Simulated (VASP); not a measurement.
# SiC12 in VASP: further runs, part 2 of 2

VASP 6.6.1. The steps go on from the part before.

### 3 Single point, PBE+D3(BJ), collinear spin

The input, INCAR:

```
PREC = Accurate
ENCUT = 520
EDIFF = 1E-6
ISMEAR = 0
SIGMA = 0.05
LREAL = F
LASPH = T
NELM = 150
ALGO = Fast
ISIF = 2
LWAVE = F
LCHARG = T
ISPIN = 2
MAGMOM = 0 0 0 0 0 0 0 0 0 0 0 0 2
LORBIT = 11
LDIPOL = T
IDIPOL = 3
DIPOL = 0.5 0.5 0.309
GGA = PE
IVDW = 12
LVHAR = T
LVACPOTAV = T
NBANDS = 42
KPAR = 4
```

The input, KPOINTS:

```
regular mesh
0
Gamma
  6 8 1
```

The input, POSCAR:

```
SiC12
1.0
    4.9311586499      0.0000000000      0.0000000000
   -1.2327896625      3.3947778379      0.0000000000
    0.0000000000      0.0000000000     22.3359273566
C Si
12 1
Direct
    0.2500000000      0.0000000000      0.1790836770
    0.7500000000      0.0000000000      0.1790836770
    0.0000000000      0.0000000000      0.2109204464
    0.5000000000      0.0000000000      0.2109204464
    0.0000000000      0.0000000000      0.2746309355
    0.5000000000      0.0000000000      0.2746309355
    0.2500000000      0.0000000000      0.3057016522
    0.7500000000      0.0000000000      0.3057016522
    0.2500000000      0.0000000000      0.3723849422
    0.7500000000      0.0000000000      0.3723849422
    0.0000000000      0.0000000000      0.4000696821
    0.5000000000      0.0000000000      0.4000696821
    0.1666666667      0.1250000000      0.5254282560
```

Potentials or basis: VASP PAW PBE potentials, release 64 (C, Si).

Started as:

```console
$ cat potpaw_PBE.64/C/POTCAR potpaw_PBE.64/Si/POTCAR > POTCAR
$ mpirun -np 4 vasp_std > vasp.out
```

OUTCAR:

```text
PREC = Accurate
   ENCUT = 520
   EDIFF = 1E-6
   ISMEAR = 0
   LREAL = F
   LASPH = T
   NELM = 150
   ISIF = 2
   ISPIN = 2
   LORBIT = 11
   GGA = PE
   IVDW = 12
 IVDW          = 12

 ion  position               nearest neighbor table
   1  0.250  0.000  0.179-   3 1.42   4 1.42
   2  0.750  0.000  0.179-   3 1.42   4 1.42
   3  0.000  0.000  0.211-   5 1.42   2 1.42   1 1.42
   4  0.500  0.000  0.211-   6 1.42   2 1.42   1 1.42
   5  0.000  0.000  0.275-   7 1.41   8 1.41   3 1.42
   6  0.500  0.000  0.275-   7 1.41   8 1.41   4 1.42
   7  0.250  0.000  0.306-   5 1.41   6 1.41   9 1.49
   8  0.750  0.000  0.306-   5 1.41   6 1.41  10 1.49
   9  0.250  0.000  0.372-  11 1.38  12 1.38   7 1.49
  10  0.750  0.000  0.372-  11 1.38  12 1.38   8 1.49
  11  0.000  0.000  0.400-   9 1.38  10 1.38
  12  0.500  0.000  0.400-   9 1.38  10 1.38
  13  0.167  0.125  0.525-

  Warning from LATTYP: Monoclinic adjustment (A1->A3, A2->A1, A3->A2)!
  LATTYP: Found a simple monoclinic cell.
 ALAT       =     3.6116875447
 B/A-ratio  =     6.1843465361
 C/A-ratio  =     1.3653336810
 COS(beta)  =    -0.3413334202

  Lattice vectors:

 A1 = (  -1.2327896625,   3.3947778379,   0.0000000000)
 A2 = (   0.0000000000,   0.0000000000,  22.3359273566)
 A3 = (   4.9311586499,   0.0000000000,   0.0000000000)

Analysis of symmetry for initial positions (statically):
=====================================================================
 Subroutine PRICEL returns:
 Original cell was already a primitive cell.

 Routine SETGRP: Setting up the symmetry group for a
 simple monoclinic supercell.

 Subroutine GETGRP returns: Found  1 space group operations
 (whereof  1 operations were pure point group operations)
 out of a pool of  4 trial point group operations.

The static configuration has the point symmetry C_1 .

Analysis of symmetry for dynamics (positions and initial velocities):
=====================================================================
 Subroutine PRICEL returns:
 Original cell was already a primitive cell.

 Routine SETGRP: Setting up the symmetry group for a
 simple monoclinic supercell.

 Subroutine GETGRP returns: Found  1 space group operations
 (whereof  1 operations were pure point group operations)
 out of a pool of  4 trial point group operations.

The dynamic configuration has the point symmetry C_1 .

Analysis of structural, dynamic, and magnetic symmetry:
=====================================================================
 Subroutine PRICEL returns:
 Original cell was already a primitive cell.

 Routine SETGRP: Setting up the symmetry group for a
 simple monoclinic supercell.

 Subroutine GETGRP returns: Found  1 space group operations
 (whereof  1 operations were pure point group operations)
 out of a pool of  4 trial point group operations.

The overall configuration has the point symmetry C_1 .

 Subroutine INISYM returns: Found  1 space group operations
 (whereof  1 operations are pure point group operations),
 and found     1 'primitive' translations

----------------------------------------------------------------------------------------
[... 147 lines left out ...]
 RMM-DIIS sequential band-by-band and
 Gauss-broadening in eV      SIGMA  =   0.05
  energy-cutoff  :      520.00
  volume of cell :      373.91
 maximum number of plane-waves:     10090
 NGX is ok and might be reduce to    40

 dipolmoment           0.000000      0.000000      0.072574 electrons x Angstroem

 number of electron      52.0000001 magnetization       0.0042142

 number of electron      52.0000001 magnetization      -0.2104597

 dipolmoment           0.000000      0.000000     -0.232324 electrons x Angstroem

 Free energy of the ion-electron system (eV)
  ---------------------------------------------------
  ext. energy  EPLUGINS =         0.00000000
  ---------------------------------------------------
  free energy    TOTEN  =      -101.41086665 eV

  energy without entropy =     -101.40030134  energy(sigma->0) =     -101.40558400

 E-fermi :  -2.2027     XC(G=0):  -4.5331

 val. band max:       -2.2095304775   @ k =  -0.3333   0.3750   0.0000
 cond. band min:      -2.1882773275   @ k =  -0.1667   0.1250   0.0000
 fundamental gap:      0.0212531500
 Fermi energy:        -2.2027215729

 spin component 1

 k-point     1 :       0.0000    0.0000    0.0000
  band No.  band energies     occupation
      1     -20.9587      1.00000
      2     -19.2770      1.00000
      3     -16.9295      1.00000
      4     -16.6948      1.00000
      5     -16.5787      1.00000
      6     -14.9860      1.00000
[... 973 lines left out ...]
     37       4.4301      0.00000
     38       6.2583      0.00000

 [... further k-points ...]

 spin component 2

 k-point     1 :       0.0000    0.0000    0.0000
  band No.  band energies     occupation
      1     -20.9796      1.00000
      2     -19.3138      1.00000
      3     -16.9619      1.00000
      4     -16.7062      1.00000
      5     -16.6021      1.00000
      6     -15.0606      1.00000
[... 973 lines left out ...]
     37       4.4203      0.00000
     38       5.2665      0.00000

 [... further k-points ...]

 [bands above 38 left out]

------------------------ aborting loop because EDIFF is reached ----------------------------------------

 Edisp (eV)   -1.68394

 E8    (eV) :    -0.5162

  FORCE on cell =-STRESS in cart. coord.  units (eV):
  Direction    XX          YY          ZZ          XY          YZ          ZX
  --------------------------------------------------------------------------------------
  -------------------------------------------------------------------------------------
  Total      -1.08165    -3.17734    -5.27139     0.77779    -0.92890    -0.20610
  in kB      -4.63481   -13.61474   -22.58767     3.33281    -3.98028    -0.88312
  external pressure =      -13.61 kB  Pullay stress =        0.00 kB

 VOLUME and BASIS-vectors are now :
 -----------------------------------------------------------------------------
  energy-cutoff  :      520.00
  volume of cell :      373.91
      direct lattice vectors                 reciprocal lattice vectors
     4.931158650  0.000000000  0.000000000     0.202792096  0.073642522  0.000000000
    -1.232789663  3.394777838  0.000000000     0.000000000  0.294570086  0.000000000
     0.000000000  0.000000000 22.335927357     0.000000000  0.000000000  0.044770919

 POSITION                                       TOTAL-FORCE (eV/Angst)
 -----------------------------------------------------------------------------------
      1.23279      0.00000      4.00000        -0.003700      0.013026      2.087363
      3.69837      0.00000      4.00000         0.004147      0.003591      2.089162
      0.00000      0.00000      4.71110         0.005873     -0.011845     -3.660934
      2.46558      0.00000      4.71110        -0.005899     -0.000583     -3.526701
      0.00000      0.00000      6.13414         0.024943      0.003438      1.391557
      2.46558      0.00000      6.13414        -0.025612     -0.003623      1.256158
      1.23279      0.00000      6.82813         0.087065     -0.056528      0.419489
      3.69837      0.00000      6.82813        -0.076540     -0.032871      0.421546
      1.23279      0.00000      8.31756         0.075400     -0.056474     -1.620630
      3.69837      0.00000      8.31756        -0.106365     -0.001373     -0.982993
      0.00000      0.00000      8.93593         0.530528      0.399931      3.143711
      2.46558      0.00000      8.93593        -0.437273      0.144859      1.611688
      0.66776      0.42435     11.73593        -0.072568     -0.401547     -2.629416
 -----------------------------------------------------------------------------------
    total drift:                               -0.000068     -0.000057      0.000364

  FREE ENERGIE OF THE ION-ELECTRON SYSTEM (eV)
  ---------------------------------------------------
  free  energy   TOTEN  =      -103.0948040730 eV

  energy  without entropy=     -103.0842387674  energy(sigma->0) =     -103.08952142

 vacuum level on the upper side and lower side of the slab         2.047         4.559

 total charge

# of ion       s       p       d       tot
------------------------------------------
    1        0.919   1.513   0.000   2.432
    2        0.920   1.512   0.000   2.432
    3        0.867   1.771   0.000   2.638
    4        0.866   1.773   0.000   2.639
    5        0.873   1.774   0.000   2.647
    6        0.871   1.777   0.000   2.649
    7        0.868   1.747   0.000   2.615
    8        0.867   1.745   0.000   2.612
    9        0.872   1.785   0.000   2.658
   10        0.869   1.787   0.000   2.656
   11        0.893   1.611   0.000   2.504
   12        0.900   1.606   0.000   2.506
   13        0.949   0.475   0.000   1.425
--------------------------------------------------
tot         11.536  20.876   0.000  32.411

 magnetization (x)

# of ion       s       p       d       tot
------------------------------------------
    1       -0.001  -0.004   0.000  -0.006
    2       -0.001  -0.004   0.000  -0.005
    3        0.000  -0.002   0.000  -0.002
    4       -0.001  -0.001   0.000  -0.002
    5        0.000  -0.001   0.000  -0.001
    6        0.000   0.002   0.000   0.002
    7       -0.002  -0.012   0.000  -0.014
    8       -0.002  -0.013   0.000  -0.015
    9       -0.000   0.001   0.000   0.001
   10       -0.001   0.001   0.000   0.000
   11       -0.003  -0.010   0.000  -0.012
   12       -0.021  -0.127   0.000  -0.148
   13        0.000   0.034   0.000   0.035
--------------------------------------------------
tot         -0.031  -0.137   0.000  -0.168
```

It took 20 min on 4 MPI ranks of Oxide Virtual Turin-like, shared host; peak memory 0.98 GiB.

What came out:

```
Free energy                                           : -103.0948 eV
Largest force                                         : 3.661 eV/Å
Net moment                                            : -0.21 μB per cell
Site moments                                          : C -0.01, -0.00, +0.00, -0.15 (each value once); Si +0.04 μB
Valence electrons inside the program's atomic spheres : C 2.43, 2.64, 2.65, 2.62, 2.61, 2.66, 2.50, 2.51 (each value once); Si 1.43
Dispersion energy per atom                            : -0.130 eV
```

Forces in eV/Å, atoms in the order of the input:
```
C   -0.004  0.013  2.087
C    0.004  0.004  2.089
C    0.006 -0.012 -3.661
C   -0.006 -0.001 -3.527
C    0.025  0.003  1.392
C   -0.026 -0.004  1.256
C    0.087 -0.057  0.419
C   -0.077 -0.033  0.422
C    0.075 -0.056 -1.621
C   -0.106 -0.001 -0.983
C    0.531  0.400  3.144
C   -0.437  0.145  1.612
Si  -0.073 -0.402 -2.629
```

### 4 Single point, PBE+D3(BJ), collinear spin

The input, INCAR:

```
PREC = Accurate
ENCUT = 520
EDIFF = 1E-7
ISMEAR = 0
SIGMA = 0.05
LREAL = False
LASPH = True
NELM = 150
ALGO = Normal
ISIF = 2
LWAVE = False
LCHARG = False
ISPIN = 2
MAGMOM = 0 0 0 0 0 0 0 0 0 0 0 0 2
LORBIT = 11
LDIPOL = True
IDIPOL = 3
DIPOL = 0.5 0.5 0.309
GGA = PE
IVDW = 12
NBANDS = 42
KPAR = 4
```

KPOINTS is that of step 3.

Edit POSCAR of step 3 so:

```diff
@@ -20,2 +20,2 @@
     0.5000000000      0.0000000000      0.4000696821
-    0.1666666667      0.1250000000      0.5254282560
+    0.0000000000      0.1250000000      0.5254282560
```

Potentials or basis: VASP PAW PBE potentials, release 64 (C, Si).

Started as:

```console
$ cat potpaw_PBE.64/C/POTCAR potpaw_PBE.64/Si/POTCAR > POTCAR
$ mpirun -np 4 vasp_std > vasp.out
```

OUTCAR:

```text
PREC = Accurate
   ENCUT = 520
   EDIFF = 1E-7
   ISMEAR = 0
   LREAL = False
   LASPH = True
   NELM = 150
   ISIF = 2
   ISPIN = 2
   LORBIT = 11
   GGA = PE
   IVDW = 12
 IVDW          = 12

 ion  position               nearest neighbor table
   1  0.250  0.000  0.179-   3 1.42   4 1.42
   2  0.750  0.000  0.179-   3 1.42   4 1.42
   3  0.000  0.000  0.211-   5 1.42   2 1.42   1 1.42
   4  0.500  0.000  0.211-   6 1.42   2 1.42   1 1.42
   5  0.000  0.000  0.275-   7 1.41   8 1.41   3 1.42
   6  0.500  0.000  0.275-   7 1.41   8 1.41   4 1.42
   7  0.250  0.000  0.306-   5 1.41   6 1.41   9 1.49
   8  0.750  0.000  0.306-   5 1.41   6 1.41  10 1.49
   9  0.250  0.000  0.372-  11 1.38  12 1.38   7 1.49
  10  0.750  0.000  0.372-  11 1.38  12 1.38   8 1.49
  11  0.000  0.000  0.400-   9 1.38  10 1.38
  12  0.500  0.000  0.400-   9 1.38  10 1.38
  13  0.000  0.125  0.525-
[... 2242 lines left out ...]
 -----------------------------------------------------------------------------------
      1.23279      0.00000      4.00000        -0.079622      0.010693      0.861032
      3.69837      0.00000      4.00000         0.035606     -0.003516      2.617951
      0.00000      0.00000      4.71110         0.331657     -0.013273     -3.108802
      2.46558      0.00000      4.71110        -0.299799      0.011320     -3.131723
      0.00000      0.00000      6.13414        -0.152551     -0.021194      1.235110
      2.46558      0.00000      6.13414         0.225578      0.023253      1.086021
      1.23279      0.00000      6.82813         0.086757     -0.054428      0.545047
      3.69837      0.00000      6.82813        -0.163173     -0.039141      0.511235
      1.23279      0.00000      8.31756         0.014895     -0.033202     -1.369672
      3.69837      0.00000      8.31756        -0.063382     -0.026790     -1.255628
      0.00000      0.00000      8.93593        -0.148894      0.524889      3.470588
      2.46558      0.00000      8.93593         0.128485      0.056594      1.007701
     -0.15410      0.42435     11.73593         0.084444     -0.435204     -2.468862
 -----------------------------------------------------------------------------------
    total drift:                                0.000044     -0.000051     -0.000062

  FREE ENERGIE OF THE ION-ELECTRON SYSTEM (eV)
  ---------------------------------------------------
  free  energy   TOTEN  =      -103.3694879498 eV

  energy  without entropy=     -103.3603373149  energy(sigma->0) =     -103.36491263

 vacuum level on the upper side and lower side of the slab         2.165         4.292

 total charge

# of ion       s       p       d       tot
------------------------------------------
    1        0.898   1.541   0.000   2.439
    2        0.885   1.530   0.000   2.416
    3        0.867   1.770   0.000   2.637
    4        0.865   1.772   0.000   2.637
    5        0.871   1.784   0.000   2.656
    6        0.870   1.786   0.000   2.656
    7        0.863   1.752   0.000   2.615
    8        0.868   1.746   0.000   2.613
    9        0.869   1.789   0.000   2.658
   10        0.871   1.787   0.000   2.658
   11        0.889   1.617   0.000   2.507
   12        0.899   1.607   0.000   2.506
   13        0.949   0.480   0.000   1.429
--------------------------------------------------
tot         11.463  20.962   0.000  32.425

 magnetization (x)

# of ion       s       p       d       tot
------------------------------------------
    1       -0.009  -0.024   0.000  -0.033
    2       -0.090  -0.410   0.000  -0.500
    3       -0.003  -0.004   0.000  -0.007
    4       -0.004  -0.002   0.000  -0.006
    5       -0.005  -0.029   0.000  -0.034
    6       -0.005  -0.020   0.000  -0.024
    7       -0.006  -0.024   0.000  -0.029
    8       -0.002  -0.009   0.000  -0.011
    9       -0.002  -0.003   0.000  -0.005
   10       -0.001  -0.001   0.000  -0.002
   11       -0.006  -0.012   0.000  -0.018
   12       -0.040  -0.249   0.000  -0.289
   13        0.001   0.066   0.000   0.067
--------------------------------------------------
tot         -0.170  -0.721   0.000  -0.891
```

OSZICAR:

```text
N       E                     dE             d eps       ncg     rms          rms(c)
DAV:   1     0.350117166335E+03    0.35012E+03   -0.20711E+04  4384   0.984E+02
DAV:   2    -0.556051501041E+02   -0.40572E+03   -0.37801E+03  6036   0.228E+02
DAV:   3    -0.110739790063E+03   -0.55135E+02   -0.54251E+02  5242   0.856E+01
DAV:   4    -0.112450269659E+03   -0.17105E+01   -0.17026E+01  5576   0.185E+01
[... 38 lines left out ...]
DAV:  43    -0.101685652583E+03   -0.34055E-05   -0.15655E-07  4178   0.156E-03    0.366E-04
DAV:  44    -0.101685655210E+03   -0.26275E-05   -0.11123E-07  3932   0.109E-03    0.318E-04
DAV:  45    -0.101685656066E+03   -0.85544E-06   -0.31371E-08  3640   0.641E-04    0.121E-04
DAV:  46    -0.101685656425E+03   -0.35918E-06   -0.94526E-09  3410   0.299E-04    0.122E-04
DAV:  47    -0.101685656453E+03   -0.28598E-07   -0.41761E-09  3512   0.161E-04
   1 F= -.10336949E+03 E0= -.10336491E+03  d E =-.915063E-02  mag=    -1.3668
```

It took 31 min on 4 MPI ranks of Oxide Virtual Turin-like, shared host; peak memory 0.98 GiB.

What came out:

| Item | Value |
| --- | --- |
| Free energy | -103.3695 eV |
| Largest force | 3.513 eV/Å |
| Net moment | -1.37 μB per cell |
| Site moments | C -0.03, -0.50, -0.01, -0.02, -0.00, -0.29 (each value once); Si +0.07 μB |
| Valence electrons inside the program's atomic spheres | C 2.44, 2.42, 2.64, 2.66, 2.62, 2.61, 2.51 (each value once); Si 1.43 |
| Dispersion energy per atom | -0.130 eV |

Forces in eV/Å, atoms in the order of the input:
```
C   -0.080  0.011  0.861
C    0.036 -0.004  2.618
C    0.332 -0.013 -3.109
C   -0.300  0.011 -3.132
C   -0.153 -0.021  1.235
C    0.226  0.023  1.086
C    0.087 -0.054  0.545
C   -0.163 -0.039  0.511
C    0.015 -0.033 -1.370
C   -0.063 -0.027 -1.256
C   -0.149  0.525  3.471
C    0.128  0.057  1.008
Si   0.084 -0.435 -2.469
```

Levels at points of the mesh, in eV from the Fermi level:
Spin up:
| k point | band 23 | band 24 | band 25 | band 26 | band 27 | band 28 |
| --- | --- | --- | --- | --- | --- | --- |
| (0.00, 0.00, 0.00) | -1.43 | -0.34 | 0.01 | 0.31 | 0.52 | 0.60 |
| (0.50, 0.00, 0.00) | -1.26 | -1.16 | -1.11 | -0.13 | 0.54 | 0.66 |
| (0.00, 0.50, 0.00) | -1.31 | -0.86 | -0.14 | 0.23 | 0.45 | 0.77 |
| (0.50, 0.50, 0.00) | -2.22 | -1.27 | -0.72 | 0.08 | 0.24 | 0.89 |
Spin down:
| k point | band 24 | band 25 | band 26 | band 27 | band 28 | band 29 | band 30 | band 31 |
| --- | --- | --- | --- | --- | --- | --- | --- | --- |
| (0.00, 0.00, 0.00) | -1.49 | -1.16 | -0.20 | 0.19 | 0.40 | 1.03 | 1.69 | 2.27 |
| (0.50, 0.00, 0.00) | -1.39 | -1.24 | -1.21 | -0.22 | 0.03 | 1.78 | 2.64 | 2.89 |
| (0.00, 0.50, 0.00) | -1.45 | -1.14 | -0.62 | 0.15 | 0.26 | 0.38 | 1.35 | 2.27 |
| (0.50, 0.50, 0.00) | -1.80 | -1.32 | -0.92 | -0.56 | 0.00 | 1.30 | 2.28 | 2.55 |

Caveat: a moment this small can come from the mesh or the smearing.

### 5 The runs side by side

| cell | gap on the mesh (eV) | moment (μB) | largest force (eV/Å) |
| --- | --- | --- | --- |
| as given, atomic positions A | none | 1.33 | 3.47 |
| as given, atomic positions B | none | 0.21 | 3.66 |
| as given, atomic positions C | none | 1.37 | 3.51 |

Alike in all rows: task single point; level PBE+D3(BJ); potentials or basis VASP PAW PBE potentials, release 64 (C, Si); spin collinear; k mesh 6 × 8 × 1; cutoff (eV) 520; smearing gaussian 0.05 eV.

Caveats: a moment this small can come from the mesh or the smearing (at least some runs).

Absolute energies hang on the potentials; compare differences alone.

The gap in the log of VASP goes by the Fermi energy; the results here count the filled bands.